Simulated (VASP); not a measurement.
Wanted: the native input for a VASP 6.6.1 run.

```yaml
Task: single point
Functional: PBE
Potentials_or_basis: VASP PAW PBE potentials, release 64 (Rh_pv, O)
Cutoff: 520 eV
k_mesh: 12 × 12 × 12
Occupations: fermi-dirac, width 0.0612256 eV
Spin: no spin polarisation
Dipole_correction: no
Further_INCAR_settings: ALGO = Normal; EDIFF = 1e-06; NBANDS = 25
```

The structure of Rh2O (antifluorite type) lies in POSCAR:

```
Rh2O
1.0
    0.0000000000      2.6335462936      2.6335462936
    2.6335462936      0.0000000000      2.6335462936
    2.6335462936      2.6335462936      0.0000000000
Rh O
2 1
Direct
    0.2500000000      0.2500000000      0.2500000000
    0.7500000000      0.7500000000      0.7500000000
    0.0000000000      0.0000000000      0.0000000000
```

One way to write it, as run:

INCAR

```
SYSTEM = Rh2O
PREC = Accurate
ENCUT = 520
EDIFF = 1E-6
ISMEAR = -1
SIGMA = 0.06122561905347299
LREAL = .False.
LASPH = .True.
NELM = 60
ALGO = Normal
ISIF = 2
LWAVE = .False.
LCHARG = .False.
GGA = PE
NBANDS = 25
```

KPOINTS

```
Automatic mesh
0
Gamma
  12 12 12
  0 0 0
```

Potentials or basis: VASP PAW PBE potentials, release 64 (Rh_pv, O).

Command:

```bash
$ cat potpaw_PBE.64/Rh_pv/POTCAR potpaw_PBE.64/O/POTCAR > POTCAR
$ mpirun -np 1 vasp_std > vasp.out
```

Results of the run:

```
Pressure               : 13.5 GPa
Band gap on the k mesh : zero (bands 18 and 19 overlap by 0.61 eV)
```

Caveat: the cell stands under pressure.

Run time: 67 s on 1 thread of AMD EPYC 9755 128-Core Processor, on a shared host, peak memory 0.16 GiB.
